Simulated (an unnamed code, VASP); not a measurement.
## SnO2: VASP beside the unnamed code

The input INCAR:

```
SYSTEM = SnO2
PREC     = Accurate       ! precision mode
ENCUT    = 520            ! plane-wave cutoff, eV
EDIFF    = 1E-7           ! SCF threshold, eV
ISMEAR   = 0              ! smearing method
SIGMA    = 0.05           ! smearing width, eV
LREAL    = .False.        ! projectors in reciprocal space
LASPH    = .True.         ! aspherical terms in the spheres
NELM     = 80             ! most SCF steps
ALGO     = Normal         ! electronic algorithm
ISIF     = 2              ! what is computed and relaxed
LWAVE    = .False.        ! write WAVECAR
LCHARG   = .False.        ! write CHGCAR
GGA      = CA             ! functional
NBANDS   = 64             ! bands
```

File KPOINTS:

```
regular mesh
0
Gamma
  6 6 6
  0 0 0
```

Contents of POSCAR:

```
SnO2
1.0
    0.0000000000      4.4289551266      4.4289551266
    4.4289551266      0.0000000000      4.4289551266
    4.4289551266      4.4289551266      0.0000000000
Sn O
4 8
Direct
    0.1250000000     -0.0339539699      0.6250000000
    0.6250000000      0.1250000000      0.1250000000
    0.1250000000      0.6250000000      0.1250000000
    0.1250000000      0.1250000000      0.1250000000
    0.8907311159      0.8907311159      0.8907311159
    0.8907311159      0.3278066522      0.8907311159
    0.8907311159      0.8907311159      0.3278066522
    0.3278066522      0.8907311159      0.8907311159
    0.9221933478      0.3592688841      0.3592688841
    0.3592688841      0.3592688841      0.9221933478
    0.3592688841      0.9221933478      0.3592688841
    0.3592688841      0.3592688841      0.3592688841
```

Input for the unnamed code:

```yaml
crystal:
  lattice:
    - [0.0, 4.4289551266, 4.4289551266]
    - [4.4289551266, 0.0, 4.4289551266]
    - [4.4289551266, 4.4289551266, 0.0]
  atoms:
    - { symbol: Sn, position: [0.125, -0.0339539699, 0.625] }
    - { symbol: Sn, position: [0.625, 0.125, 0.125] }
    - { symbol: Sn, position: [0.125, 0.625, 0.125] }
    - { symbol: Sn, position: [0.125, 0.125, 0.125] }
    - { symbol: O, position: [0.8907311159, 0.8907311159, 0.8907311159] }
    - { symbol: O, position: [0.8907311159, 0.3278066522, 0.8907311159] }
    - { symbol: O, position: [0.8907311159, 0.8907311159, 0.3278066522] }
    - { symbol: O, position: [0.3278066522, 0.8907311159, 0.8907311159] }
    - { symbol: O, position: [0.9221933478, 0.3592688841, 0.3592688841] }
    - { symbol: O, position: [0.3592688841, 0.3592688841, 0.9221933478] }
    - { symbol: O, position: [0.3592688841, 0.9221933478, 0.3592688841] }
    - { symbol: O, position: [0.3592688841, 0.3592688841, 0.3592688841] }
basis:
  ecutwfc: 420
kpoints:
  mp_grid: { grid: [6, 6, 6] }
hamiltonian:
  xc: lda
  pseudopotentials: { kind: paw, paw: { folder: soft_1 } }
scf:
  occupations: { method: gaussian, width: 0.05 }
output:
  forces: true
  stress: true
  eigenvalues: true
  write_density: true
  write_potential: true
  elf: true
  volumetric_format: npy
```

Alike in both runs: task single point; functional LDA; k mesh 6 × 6 × 6; occupations gaussian, width 0.05 eV; no spin polarisation.

|  | VASP | unnamed code |
| --- | --- | --- |
| version | VASP 6.6.1 | unnamed code |
| potentials or method | VASP PAW LDA potentials, release 64 (Sn_d, O) | scalar-relativistic, plane waves, PAW |
| plane-wave cutoff (eV) | 520 | 420 |
| valence electrons in the cell | 104 | 104 |

```tsv
	VASP	unnamed code	unnamed code less VASP
gap on the k mesh at the Fermi level (eV)	0.11	0.16	+0.045
least direct gap on the mesh (eV)	0.14	0.19	+0.045
pressure (GPa)	14.6	14.2	-0.43
traceless stress, the component that is largest in VASP (GPa)	-23.74	-24.38	-0.639
rms of the force components (eV/Å)	4.286	4.398	+0.1116
```

The unnamed code warns that its potentials were made for another functional, while VASP's fit it. LDA's correlation is that of Perdew and Zunger in VASP and of Perdew and Wang (1992) in the unnamed code. Atom by atom the forces differ by 0.136 eV/Å (rms over components).

Time and hardware:

- unnamed code: 26 s of wall time on 4 threads of an AMD EPYC 7R43 (Zen 3), started by `dft run input.yaml --threads 4 --pin off --max-ram 8192MiB --backend cpu --events-out ev --progress --plain --runs-dir out`.

Each time is that of a single run on a host shared with other jobs, which can slow it. A run may also have computed things that aren't shown. The unnamed code was a development build.
